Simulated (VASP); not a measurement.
## PdI3: single point with PBE

Crystal: PdI3.

```
I Pd
1.0
     5.14199    0.00000    0.00000
     0.00000    5.14199    0.00000
     0.00000    0.00000    5.08913
I Pd
3 1
Direct
  0.00000 0.50000 0.50000
  0.50000 0.00000 0.50000
  0.50000 0.50000 0.00000
  0.00000 0.00000 0.00000
```

```yaml
Program: VASP 6.6.1
Task: single point
Functional: PBE
Potentials_or_basis: VASP PAW PBE potentials, release 64 (I, Pd)
Cutoff: 500 eV
k_mesh: 7 × 7 × 7
Occupations: fermi-dirac, width 0.1 eV
Spin: no spin polarisation
```

```json
{
 "Pressure": "-1.5 GPa",
 "Band gap on the k mesh": "zero (an odd number of electrons rules out a gap without spin polarisation)"
}
```

Stress tensor (GPa, compression positive):
```
-1.43  0.00  0.00
 0.00 -1.43  0.00
 0.00  0.00 -1.75
```

Levels at points of the mesh, in eV from the Fermi level:
```
           k point  band 12  band 13  band 14  band 15  band 16  band 17  band 18  band 19  band 20  band 21
(0.00, 0.00, 0.00)    -0.91    -0.91    -0.91     0.09     0.10     0.10     0.70     5.34     6.08     6.09
```

Wall time 100 s on 1 thread of Intel Xeon 8481C, with other jobs on the host, peak memory 0.3 GiB.

Caveat: spin-orbit coupling is left out, which moves the levels of the heavy elements; an odd number of electrons without spin polarisation forces a metal; a magnetic or distorted state may lie lower.
